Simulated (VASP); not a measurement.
# Sn (Fm-3m) in VASP: further runs

Runs on Sn. Level: PBE. Tasks: single point, relaxation of cell and atoms.

Everything below comes from runs of VASP 6.6.1. Logs are shortened: lines on timing, memory, paths and dates and some standing lists are left out, and cuts for length are marked.

### 1 The cell of the first run

The structure is cubic, space group Fm-3m (No. 225). The conventional cell has a = 4.819 Å, b = 4.819 Å, c = 4.819 Å, α = 90.00°, β = 90.00°, γ = 90.00°. Sn (site symmetry m-3m) has 12 Sn at 3.41 Å within 4.5 Å.

This isn't the form of Sn at room conditions, which is tetragonal (white tin).

### 2 Single point, PBE

Contents of INCAR:

```
SYSTEM = Sn
  PREC = Accurate
  ENCUT = 520
  EDIFF = 1E-6
  ISMEAR = 0
  SIGMA = 0.1
  LREAL = .False.
  LASPH = .True.
  NELM = 100
  ALGO = Normal
  ISIF = 2
  LWAVE = .False.
  LCHARG = .True.
  GGA = PE
  LELF = .True.
  LVHAR = .True.
  NBANDS = 13
```

Contents of KPOINTS:

```
Automatic mesh
0
Gamma
  16 16 16
  0 0 0
```

Contents of POSCAR:

```
Sn
1.0
    0.0000000000      2.4096292035      2.4096292035
    2.4096292035      0.0000000000      2.4096292035
    2.4096292035      2.4096292035      0.0000000000
Sn
1
Direct
    0.0000000000      0.0000000000      0.0000000000
```

Potentials or basis: VASP PAW PBE potentials, release 64 (Sn_d).

Command:

```
cat potpaw_PBE.64/Sn_d/POTCAR > POTCAR
mpirun -np 1 vasp_std > vasp.out
```

OUTCAR:

```text
SYSTEM = Sn
   PREC = Accurate
   ENCUT = 520
   EDIFF = 1E-6
   ISMEAR = 0
   LREAL = .False.
   LASPH = .True.
   NELM = 100
   ISIF = 2
   GGA = PE

 ion  position               nearest neighbor table
   1  0.000  0.000  0.000-

  LATTYP: Found a face centered cubic cell.
 ALAT       =     4.8192584070

  Lattice vectors:

 A1 = (   0.0000000000,   2.4096292035,   2.4096292035)
 A2 = (   2.4096292035,   0.0000000000,   2.4096292035)
 A3 = (   2.4096292035,   2.4096292035,   0.0000000000)

Analysis of symmetry for initial positions (statically):
=====================================================================
 Subroutine PRICEL returns:
 Original cell was already a primitive cell.

 Routine SETGRP: Setting up the symmetry group for a
 face centered cubic supercell.

 Subroutine GETGRP returns: Found 48 space group operations
 (whereof 48 operations were pure point group operations)
 out of a pool of 48 trial point group operations.

The static configuration has the point symmetry O_h .

Analysis of symmetry for dynamics (positions and initial velocities):
=====================================================================
 Subroutine PRICEL returns:
 Original cell was already a primitive cell.

 Routine SETGRP: Setting up the symmetry group for a
 face centered cubic supercell.

 Subroutine GETGRP returns: Found 48 space group operations
 (whereof 48 operations were pure point group operations)
 out of a pool of 48 trial point group operations.

The dynamic configuration has the point symmetry O_h .

 Subroutine INISYM returns: Found 48 space group operations
 (whereof 48 operations are pure point group operations),
 and found     1 'primitive' translations

----------------------------------------------------------------------------------------

                                     Primitive cell

  volume of cell :      27.9821

  direct lattice vectors                    reciprocal lattice vectors
     0.000000000  2.409629204  2.409629204    -0.207500805  0.207500805  0.207500805
     2.409629204  0.000000000  2.409629204     0.207500805 -0.207500805  0.207500805
     2.409629204  2.409629204  0.000000000     0.207500805  0.207500805 -0.207500805

  length of vectors
     3.407730300  3.407730300  3.407730300     0.359401937  0.359401937  0.359401937

  position of ions in fractional coordinates (direct lattice)
     0.000000000  0.000000000  0.000000000

  ion indices of the primitive-cell ions
   primitive index   ion index
                 1           1

----------------------------------------------------------------------------------------

 KPOINTS: Automatic mesh

Automatic generation of k-mesh.
 Grid dimensions read from file:
 generate k-points for:   16   16   16

 Generating k-lattice:

  Cartesian coordinates                     Fractional coordinates (reciprocal lattice)
    -0.012968800  0.012968800  0.012968800     0.062500000  0.000000000  0.000000000
     0.012968800 -0.012968800  0.012968800     0.000000000  0.062500000  0.000000000
     0.012968800  0.012968800 -0.012968800     0.000000000  0.000000000  0.062500000

  Length of vectors
     0.022462621  0.022462621  0.022462621

  Shift w.r.t. Gamma in fractional coordinates (k-lattice)
     0.000000000  0.000000000  0.000000000

 Subroutine IBZKPT returns following result:
 ===========================================

 Found    145 irreducible k-points:

 Following reciprocal coordinates:
            Coordinates               Weight
  0.000000  0.000000  0.000000      1.000000
  0.062500  0.000000  0.000000      8.000000
  0.125000  0.000000  0.000000      8.000000
  0.187500  0.000000  0.000000      8.000000
  0.250000  0.000000  0.000000      8.000000
  0.312500  0.000000  0.000000      8.000000
[... 16 lines left out ...]
 -0.125000  0.062500  0.000000     24.000000
 -0.062500  0.062500  0.000000     12.000000
 [... further k-points ...]
   k-points           NKPTS =    145   k-points in BZ     NKDIM =    145   number of bands    NBANDS=     13
   number of dos      NEDOS =    301   number of ions     NIONS =      1
   total plane-waves  NPLWV =  21952
   dimension x,y,z NGX =    28 NGY =   28 NGZ =   28
   dimension x,y,z NGXF=    56 NGYF=   56 NGZF=   56
   ions per type =               1
   NGX,Y,Z   is equivalent  to a cutoff of  13.66, 13.66, 13.66 a.u.
   NGXF,Y,Z  is equivalent  to a cutoff of  27.32, 27.32, 27.32 a.u.
 SYSTEM =  Sn
   PREC   = accura    normal or accurate (medium, high low for compatibility)
   ISTART =      0    job   : 0-new  1-cont  2-samecut
   ICHARG =      2    charge: 1-file 2-atom 10-const
   ISPIN  =      1    spin polarized calculation?
   LNONCOLLINEAR =      F non collinear calculations
   LSORBIT =      F    spin-orbit coupling
   LASPH  =      T    aspherical Exc in radial PAW
   ENCUT  =  520.0 eV  38.22 Ry    6.18 a.u.   6.34  6.34  6.34*2*pi/ulx,y,z
   NELM   =    100;   NELMIN=  2; NELMDL= -5     # of ELM steps
   EDIFF  = 0.1E-05   stopping-criterion for ELM
   LREAL  =      F    real-space projection
   EDIFFG = 0.1E-04   stopping-criterion for IOM
   NSW    =      0    number of steps for IOM
   IBRION =     -1    ionic relax: 0-MD 1-quasi-New 2-CG
   NFREE  =      0    steps in history (QN), initial steepest desc. (CG)
   ISIF   =      2    stress and relaxation
   ISYM   =      2    0-nonsym 1-usesym 2-fastsym
   POTIM  = 0.5000    time-step for ionic-motion
   TEBEG  =    0.0;   TEEND  =   0.0 temperature during run
   PSTRESS=    0.0 pullay stress
   NELECT =      14.0000    total number of electrons
   NUPDOWN=      -1.0000    fix difference up-down
   EMIN   =  10.00;   EMAX   =-10.00  energy-range for DOS
   EFERMI =   0.00;   METHOD = LEGACY
   ISMEAR =     0;   SIGMA  =   0.10  broadening in eV -4-tet -1-fermi 0-gaus
   EFERMI_NEDOS =   21; number of points for ismear=-14 and -15
   IALGO  =     38    algorithm
   IMIX   =      4    mixing-type and parameters
     AMIX     =   0.40;   BMIX     =  1.00
     AMIX_MAG =   1.60;   BMIX_MAG =  1.00
  volume/ion in A,a.u.               =      27.98       188.83
  Fermi-wavevector in a.u.,A,eV,Ry     =   1.299643  2.455969 22.981207  1.689071
  Thomas-Fermi vector in A             =   2.430893
   LORBIT       =      0    0 simple, 1 ext, 2 COOP (PROOUT), +10 PAW based schemes
   GGA     = PE    functional components
   LHFCALC =     F    Hartree Fock is set to
   AEXX    =    0.0000 exact exchange contribution
   IVDW    =     0    specifies the selected vdW correction
   LEPSILON=     F    determine dielectric tensor
   LRPA    =     F    only Hartree local field effects (RPA)
 non-spin polarized calculation
 Gauss-broadening in eV      SIGMA  =   0.10
  energy-cutoff  :      520.00
  volume of cell :       27.98
 maximum number of plane-waves:       769
 NGX is ok and might be reduce to    28
   NGX = 13   NGY = 13   NGZ = 13

 number of electron      13.9999999 magnetization

 Free energy of the ion-electron system (eV)
  ---------------------------------------------------
  ext. energy  EPLUGINS =         0.00000000
  ---------------------------------------------------
  free energy    TOTEN  =        -3.78630872 eV

  energy without entropy =       -3.78260119  energy(sigma->0) =       -3.78445496

 E-fermi :   7.8423     XC(G=0): -10.2280

 val. band max:        7.8206738576   @ k =  -0.3750   0.2500   0.0000
 cond. band min:       7.8490748306   @ k =  -0.3125   0.3125   0.1250
 fundamental gap:      0.0284009730
 Fermi energy:         7.8423097639

 k-point     1 :       0.0000    0.0000    0.0000
  band No.  band energies     occupation
      1     -13.7587      2.00000
      2     -13.7587      2.00000
      3     -13.7587      2.00000
      4     -13.6889      2.00000
      5     -13.6889      2.00000
      6      -3.1346      2.00000
      7      15.2580      0.00000
      8      15.2580      0.00000
      9      15.2580      0.00000
     10      18.3662      0.00000
     11      19.4501      0.00000
     12      19.4501      0.00000
     13      19.4501      0.00000

 k-point     2 :       0.0625    0.0000    0.0000
  band No.  band energies     occupation
      1     -13.7585      2.00000
      2     -13.7557      2.00000
      3     -13.7557      2.00000
      4     -13.6890      2.00000
      5     -13.6890      2.00000
      6      -3.0561      2.00000
      7      14.3852      0.00000
      8      15.1339      0.00000
      9      15.1339      0.00000
     10      17.8876      0.00000
     11      19.6656      0.00000
     12      19.6656      0.00000
     13      20.5510      0.00000

 k-point     3 :       0.1250    0.0000    0.0000
  band No.  band energies     occupation
      1     -13.7578      2.00000
      2     -13.7484      2.00000
      3     -13.7484      2.00000
      4     -13.6881      2.00000
      5     -13.6881      2.00000
      6      -2.8206      2.00000
      7      12.5920      0.00000
      8      14.8301      0.00000
      9      14.8301      0.00000
     10      17.5593      0.00000
     11      20.1877      0.00000
     12      20.1877      0.00000
     13      21.3934      0.00000
[... 305 lines left out ...]
 k-point    23 :      -0.1250    0.0625    0.0000
  band No.  band energies     occupation
      1     -13.7591      2.00000
      2     -13.7441      2.00000
      3     -13.7410      2.00000
      4     -13.6936      2.00000
      5     -13.6805      2.00000
      6      -2.6374      2.00000
      7      11.9619      0.00000
      8      13.5040      0.00000
      9      15.2222      0.00000
     10      17.7590      0.00000
     11      19.8694      0.00000
     12      20.5423      0.00000
     13      20.6655      0.00000

 k-point    24 :      -0.0625    0.0625    0.0000
  band No.  band energies     occupation
      1     -13.7594      2.00000
      2     -13.7522      2.00000
      3     -13.7487      2.00000
      4     -13.6920      2.00000
      5     -13.6859      2.00000
      6      -2.9253      2.00000
      7      13.6678      0.00000
      8      14.1399      0.00000
      9      15.3219      0.00000
     10      17.7496      0.00000
     11      19.5917      0.00000
     12      20.1935      0.00000
     13      21.4269      0.00000

 [... further k-points ...]

------------------------ aborting loop because EDIFF is reached ----------------------------------------

  FORCE on cell =-STRESS in cart. coord.  units (eV):
  Direction    XX          YY          ZZ          XY          YZ          ZX
  --------------------------------------------------------------------------------------
  -------------------------------------------------------------------------------------
  Total       -0.0025448     -0.0025448     -0.0025448      0.0000000     -0.0000000      0.0000000
  in kB       -0.1457078     -0.1457078     -0.1457078      0.0000000     -0.0000000      0.0000000
  external PRESSURE =      -0.1457078 kB  Pullay stress =       0.0000000 kB

 VOLUME and BASIS-vectors are now :
 -----------------------------------------------------------------------------
  energy-cutoff  :      520.00
  volume of cell :       27.98
      direct lattice vectors                 reciprocal lattice vectors
     0.000000000  2.409629204  2.409629204    -0.207500805  0.207500805  0.207500805
     2.409629204  0.000000000  2.409629204     0.207500805 -0.207500805  0.207500805
     2.409629204  2.409629204  0.000000000     0.207500805  0.207500805 -0.207500805

 POSITION                                       TOTAL-FORCE (eV/Angst)
 -----------------------------------------------------------------------------------
      0.00000      0.00000      0.00000        -0.000000     -0.000000      0.000000
 -----------------------------------------------------------------------------------
    total drift:                               -0.000000     -0.000000     -0.000000

  FREE ENERGIE OF THE ION-ELECTRON SYSTEM (eV)
  ---------------------------------------------------
  free  energy   TOTEN  =        -3.7863087205 eV

  energy  without entropy=       -3.7826011913  energy(sigma->0) =       -3.78445496
```

It took 19 s on 1 thread of Intel Xeon 6975P-C (Granite Rapids), shared host; peak memory 0.18 GiB.

Results:

- Free energy: -3.7863 eV
- Pressure: 0.0 GPa
- Band gap on the k mesh: zero (bands 7 and 8 overlap by 9.37 eV)

Levels at points of the mesh, in eV from the Fermi level:
```csv
k point,band 3,band 4,band 5,band 6,band 7,band 8,band 9,band 10,band 11,band 12
"(0.00, 0.00, 0.00)",-21.60,-21.53,-21.53,-10.98,7.42,7.42,7.42,10.52,11.61,11.61
"(0.50, 0.00, 0.00)",-21.59,-21.46,-21.46,-6.80,-4.53,5.57,5.57,9.90,9.92,10.46
"(0.50, 0.50, 0.00)",-21.47,-21.44,-21.44,-4.97,-3.56,1.98,1.98,5.26,5.67,19.82
```

Caveat: spin-orbit coupling is left out, which moves the levels of the heavy elements.

### 3 Relaxation of cell and atoms, PBE

This run uses another cell than the first one, of 28.30 Å³/atom.

Contents of INCAR:

```
SYSTEM = Sn
ALGO = Normal
EDIFF = 1E-7
EDIFFG = -0.01
ENCUT = 600
GGA = PE
IBRION = 2
ISIF = 3
ISMEAR = 0
LASPH = .True.
LCHARG = .False.
LREAL = .False.
LWAVE = .False.
NELM = 80
NSW = 80
PREC = Accurate
SIGMA = 0.1
```

Contents of KPOINTS:

```
k-points
0
Gamma
  16 16 16
  0 0 0
```

Contents of POSCAR:

```
Sn
1.0
    0.0000000000      2.4186248458      2.4186248458
    2.4186248458      0.0000000000      2.4186248458
    2.4186248458      2.4186248458      0.0000000000
Sn
1
Direct
    0.0000000000      0.0000000000      0.0000000000
```

Potentials or basis: VASP PAW PBE potentials, release 64 (Sn_d).

Command:

```
cat potpaw_PBE.64/Sn_d/POTCAR > POTCAR
mpirun -np 1 vasp_std > vasp.out
```

Run time: 43 s. Hardware: 1 thread of Intel Xeon 6975P-C (Granite Rapids), shared host; peak memory 0.2 GiB.

It converged, with:

```yaml
Free_energy: -3.7864 eV
Relaxed_volume: 27.98 Å³/atom
Relaxed_cell: a = 3.408 Å, b = 3.408 Å, c = 3.408 Å, α = 60.00°, β = 60.00°, γ = 60.00°
Space_group_after_relaxing_to_0.1_Å: Fm-3m (No. 225)
Energy_gained_by_relaxing: 0.5 meV/atom
Ionic_steps: 3
Pressure_after_relaxing: 0.0 GPa
Band_gap_on_the_k_mesh: zero (bands 7 and 8 overlap by 9.37 eV)
```

The path:
```
step  energy change (eV)  largest force (eV/Å)  pressure (GPa)  volume (Å³)
   1              0.0000                0.0000           -0.52        28.30
   2             -0.0005                0.0000            0.11        27.92
   3             -0.0005                0.0000            0.00        27.98
```

Final structure:
```yaml
crystal:
  lattice:
    - [0.00000, 2.40971, 2.40971]
    - [2.40971, 0.00000, 2.40971]
    - [2.40971, 2.40971, 0.00000]
  atoms:
    - { symbol: Sn, position: [0.00000, 0.00000, 0.00000] }
```

Levels at points of the mesh, in eV from the Fermi level:
```
           k point  band 5  band 6  band 7  band 8  band 9  band 10
(0.00, 0.00, 0.00)  -21.53  -10.98    7.41    7.41    7.41    10.52
(0.50, 0.00, 0.00)  -21.46   -6.80   -4.53    5.57    5.57     9.90
(0.50, 0.50, 0.00)  -21.44   -4.97   -3.56    1.98    1.98     5.26
```

Caveat: spin-orbit coupling is left out, which moves the levels of the heavy elements.
